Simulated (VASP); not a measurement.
# SH2 in VASP: single point with PBE

Aim: the single point of SH2 with PBE.

Program: VASP 6.6.1. These are calculated values, not measurements. Logs are shortened: lines on timing, memory, paths and dates and some standing lists are left out, and cuts for length are marked.

### Step 1. The cell of the first run

The cell holds a molecule in a box, 3 atoms: a = 12.326 Å, b = 12.826 Å, c = 13.326 Å, α = 90.00°, β = 90.00°, γ = 90.00°.

### Step 2. Single point, PBE

File INCAR:

```
PREC     = Accurate       # precision mode
ENCUT    = 1000           # plane-wave cutoff, eV
EDIFF    = 1E-6           # SCF threshold, eV
ISMEAR   = 0              # smearing method
SIGMA    = 0.005          # smearing width, eV
LREAL    = F              # projectors in reciprocal space
LASPH    = T              # aspherical terms in the spheres
NELM     = 120            # most SCF steps
ALGO     = Normal         # electronic algorithm
ISIF     = 2              # what is computed and relaxed
LWAVE    = F              # write WAVECAR
LCHARG   = F              # write CHGCAR
GGA      = PE             # functional
NBANDS   = 11             # bands
GGA_COMPAT= F            
NELMDL   = -8
```

File KPOINTS:

```
Automatic mesh
0
Gamma
  1 1 1
```

File POSCAR:

```
H2S
1.0
   12.3255669104      0.0000000000      0.0000000000
    0.0000000000     12.8255669104      0.0000000000
    0.0000000000      0.0000000000     13.3255669104
S H
1 2
Direct
    0.5294691500      0.5110600700      0.4594833100
    0.5162436300      0.4312875900      0.5244762600
    0.4663476000      0.5742980600      0.5158113300
```

Potentials or basis: VASP PAW PBE potentials, release 64 (S, H_h).

The run is started by

```sh
> cat potpaw_PBE.64/S/POTCAR potpaw_PBE.64/H_h/POTCAR > POTCAR
> mpirun -np 1 vasp_gam > vasp.out
```

OUTCAR:

```text
PREC = Accurate
   ENCUT = 1000
   EDIFF = 1E-6
   ISMEAR = 0
   LREAL = F
   LASPH = T
   NELM = 120
   ISIF = 2
   GGA = PE
   NELMDL = -8

 ion  position               nearest neighbor table
   1  0.529  0.511  0.459-   2 1.35   3 1.35
   2  0.516  0.431  0.524-   1 1.35
   3  0.466  0.574  0.516-   1 1.35

  LATTYP: Found a simple orthorhombic cell.
 ALAT       =    12.3255669104
 B/A-ratio  =     1.0405660854
 C/A-ratio  =     1.0811321708

  Lattice vectors:

 A1 = (  12.3255669104,   0.0000000000,   0.0000000000)
 A2 = (   0.0000000000,  12.8255669104,   0.0000000000)
 A3 = (   0.0000000000,   0.0000000000,  13.3255669104)

Analysis of symmetry for initial positions (statically):
=====================================================================
 Subroutine PRICEL returns:
 Original cell was already a primitive cell.

 Routine SETGRP: Setting up the symmetry group for a
 simple orthorhombic supercell.

 Subroutine GETGRP returns: Found  1 space group operations
 (whereof  1 operations were pure point group operations)
 out of a pool of  8 trial point group operations.

The static configuration has the point symmetry C_1 .

Analysis of symmetry for dynamics (positions and initial velocities):
=====================================================================
 Subroutine PRICEL returns:
 Original cell was already a primitive cell.

 Routine SETGRP: Setting up the symmetry group for a
 simple orthorhombic supercell.

 Subroutine GETGRP returns: Found  1 space group operations
 (whereof  1 operations were pure point group operations)
 out of a pool of  8 trial point group operations.

The dynamic configuration has the point symmetry C_1 .

 Subroutine INISYM returns: Found  1 space group operations
 (whereof  1 operations are pure point group operations),
 and found     1 'primitive' translations

----------------------------------------------------------------------------------------

                                     Primitive cell

  volume of cell :    2106.5374

  direct lattice vectors                    reciprocal lattice vectors
    12.325566910  0.000000000  0.000000000     0.081132171  0.000000000  0.000000000
     0.000000000 12.825566910  0.000000000     0.000000000  0.077969263  0.000000000
     0.000000000  0.000000000 13.325566910     0.000000000  0.000000000  0.075043712

  length of vectors
    12.325566910 12.825566910 13.325566910     0.081132171  0.077969263  0.075043712

  position of ions in fractional coordinates (direct lattice)
     0.529469150  0.511060070  0.459483310
     0.516243630  0.431287590  0.524476260
     0.466347600  0.574298060  0.515811330

  ion indices of the primitive-cell ions
   primitive index   ion index
                 1           1
                 2           2
                 3           3

----------------------------------------------------------------------------------------

 KPOINTS: Automatic mesh

Automatic generation of k-mesh.
 Grid dimensions read from file:
 generate k-points for:    1    1    1

 Generating k-lattice:

  Cartesian coordinates                     Fractional coordinates (reciprocal lattice)
     0.081132171  0.000000000  0.000000000     1.000000000  0.000000000  0.000000000
     0.000000000  0.077969263  0.000000000     0.000000000  1.000000000  0.000000000
     0.000000000  0.000000000  0.075043712     0.000000000  0.000000000  1.000000000

  Length of vectors
     0.081132171  0.077969263  0.075043712

  Shift w.r.t. Gamma in fractional coordinates (k-lattice)
     0.000000000  0.000000000  0.000000000

 Subroutine IBZKPT returns following result:
 ===========================================

 Found      1 irreducible k-points:

 Following reciprocal coordinates:
            Coordinates               Weight
  0.000000  0.000000  0.000000      1.000000
   k-points           NKPTS =      1   k-points in BZ     NKDIM =      1   number of bands    NBANDS=     11
   number of dos      NEDOS =    301   number of ions     NIONS =      3
   total plane-waves  NPLWV = ******
   dimension x,y,z NGX =   128 NGY =  140 NGZ =  140
   dimension x,y,z NGXF=   256 NGYF=  280 NGZF=  280
   ions per type =               1   2
   NGX,Y,Z   is equivalent  to a cutoff of  17.26, 18.15, 17.47 a.u.
   NGXF,Y,Z  is equivalent  to a cutoff of  34.53, 36.29, 34.93 a.u.
 SYSTEM =  unknown system
   PREC   = accura    normal or accurate (medium, high low for compatibility)
   ISTART =      0    job   : 0-new  1-cont  2-samecut
   ICHARG =      2    charge: 1-file 2-atom 10-const
   ISPIN  =      1    spin polarized calculation?
   LNONCOLLINEAR =      F non collinear calculations
   LSORBIT =      F    spin-orbit coupling
   LASPH  =      T    aspherical Exc in radial PAW
   ENCUT  = 1000.0 eV  73.50 Ry    8.57 a.u.  31.78 33.07 34.36*2*pi/ulx,y,z
   NELM   =    120;   NELMIN=  2; NELMDL= -8     # of ELM steps
   EDIFF  = 0.1E-05   stopping-criterion for ELM
   LREAL  =      F    real-space projection
   EDIFFG = 0.1E-04   stopping-criterion for IOM
   NSW    =      0    number of steps for IOM
   IBRION =     -1    ionic relax: 0-MD 1-quasi-New 2-CG
   NFREE  =      0    steps in history (QN), initial steepest desc. (CG)
   ISIF   =      2    stress and relaxation
   ISYM   =      2    0-nonsym 1-usesym 2-fastsym
   POTIM  = 0.5000    time-step for ionic-motion
   TEBEG  =    0.0;   TEEND  =   0.0 temperature during run
   PSTRESS=    0.0 pullay stress
   NELECT =       8.0000    total number of electrons
   NUPDOWN=      -1.0000    fix difference up-down
   EMIN   =  10.00;   EMAX   =-10.00  energy-range for DOS
   EFERMI =   0.00;   METHOD = LEGACY
   ISMEAR =     0;   SIGMA  =   0.01  broadening in eV -4-tet -1-fermi 0-gaus
   EFERMI_NEDOS =   21; number of points for ismear=-14 and -15
   IALGO  =     38    algorithm
   IMIX   =      4    mixing-type and parameters
     AMIX     =   0.40;   BMIX     =  1.00
     AMIX_MAG =   1.60;   BMIX_MAG =  1.00
  volume/ion in A,a.u.               =     702.18      4738.54
  Fermi-wavevector in a.u.,A,eV,Ry     =   0.255416  0.482667  0.887609  0.065237
  Thomas-Fermi vector in A             =   1.077651
   LORBIT       =      0    0 simple, 1 ext, 2 COOP (PROOUT), +10 PAW based schemes
   GGA     = PE    functional components
   LHFCALC =     F    Hartree Fock is set to
   AEXX    =    0.0000 exact exchange contribution
   IVDW    =     0    specifies the selected vdW correction
   LEPSILON=     F    determine dielectric tensor
   LRPA    =     F    only Hartree local field effects (RPA)
 non-spin polarized calculation
 Gauss-broadening in eV      SIGMA  =   0.01
  energy-cutoff  :     1000.00
  volume of cell :     2106.54
 maximum number of plane-waves:     75663
 NGX is ok and might be reduce to   126

 number of electron       8.0000000 magnetization

 Free energy of the ion-electron system (eV)
  ---------------------------------------------------
  ext. energy  EPLUGINS =         0.00000000
  ---------------------------------------------------
  free energy    TOTEN  =       -11.21240147 eV

  energy without entropy =      -11.21240147  energy(sigma->0) =      -11.21240147

 E-fermi :  -6.1147     XC(G=0):  -0.4076

 val. band max:       -6.1883842678   @ k =   0.0000   0.0000   0.0000
 cond. band min:      -0.8188647142   @ k =   0.0000   0.0000   0.0000
 fundamental gap:      5.3695195536
 Fermi energy:        -6.1147164724

 k-point     1 :       0.0000    0.0000    0.0000
  band No.  band energies     occupation
      1     -18.4017      2.00000
      2     -10.8202      2.00000
      3      -9.0060      2.00000
      4      -6.1884      2.00000
      5      -0.8189      0.00000
      6      -0.5670      0.00000
      7       0.2761      0.00000
      8       0.5875      0.00000
      9       0.6149      0.00000
     10       0.7480      0.00000
     11       0.7892      0.00000

------------------------ aborting loop because EDIFF is reached ----------------------------------------

  FORCE on cell =-STRESS in cart. coord.  units (eV):
  Direction    XX          YY          ZZ          XY          YZ          ZX
  --------------------------------------------------------------------------------------
  -------------------------------------------------------------------------------------
  Total       -0.0479737     -0.0931317     -0.0734026      0.0317879     -0.0023450      0.0384413
  in kB       -0.0364875     -0.0708335     -0.0558281      0.0241771     -0.0017835      0.0292374
  external PRESSURE =      -0.0543831 kB  Pullay stress =       0.0000000 kB

 VOLUME and BASIS-vectors are now :
 -----------------------------------------------------------------------------
  energy-cutoff  :     1000.00
  volume of cell :     2106.54
      direct lattice vectors                 reciprocal lattice vectors
    12.325566910  0.000000000  0.000000000     0.081132171  0.000000000  0.000000000
     0.000000000 12.825566910  0.000000000     0.000000000  0.077969263  0.000000000
     0.000000000  0.000000000 13.325566910     0.000000000  0.000000000  0.075043712

 POSITION                                       TOTAL-FORCE (eV/Angst)
 -----------------------------------------------------------------------------------
      6.52601      6.55464      6.12288        -0.050417      0.009263      0.075097
      6.36300      5.53151      6.98894         0.005127      0.040447     -0.031887
      5.74800      7.36570      6.87348         0.045290     -0.049710     -0.043210
 -----------------------------------------------------------------------------------
    total drift:                               -0.000009      0.000024     -0.000066

  FREE ENERGIE OF THE ION-ELECTRON SYSTEM (eV)
  ---------------------------------------------------
  free  energy   TOTEN  =       -11.2124014732 eV

  energy  without entropy=      -11.2124014732  energy(sigma->0) =      -11.21240147
```

It took 8.9 min on 1 thread of Intel Xeon Platinum 8259CL at 2.50GHz (Skylake/Cascade Lake), shared host; peak memory 3.5 GiB.

What came out:

| Property | Result |
| --- | --- |
| Free energy | -11.2124 eV |
| Largest force | 0.091 eV/Å |
| Gap between the frontier levels | 5.37 eV |

Forces on the atoms (eV/Å):
```
S   -0.050  0.009  0.075
H    0.005  0.040 -0.032
H    0.045 -0.050 -0.043
```

Levels at points of the mesh, in eV from the valence-band top:
```tsv
k point	band 2	band 3	band 4	band 5	band 6	band 7
(0.00, 0.00, 0.00)	-4.63	-2.82	0.00	5.37	5.62	6.46
```
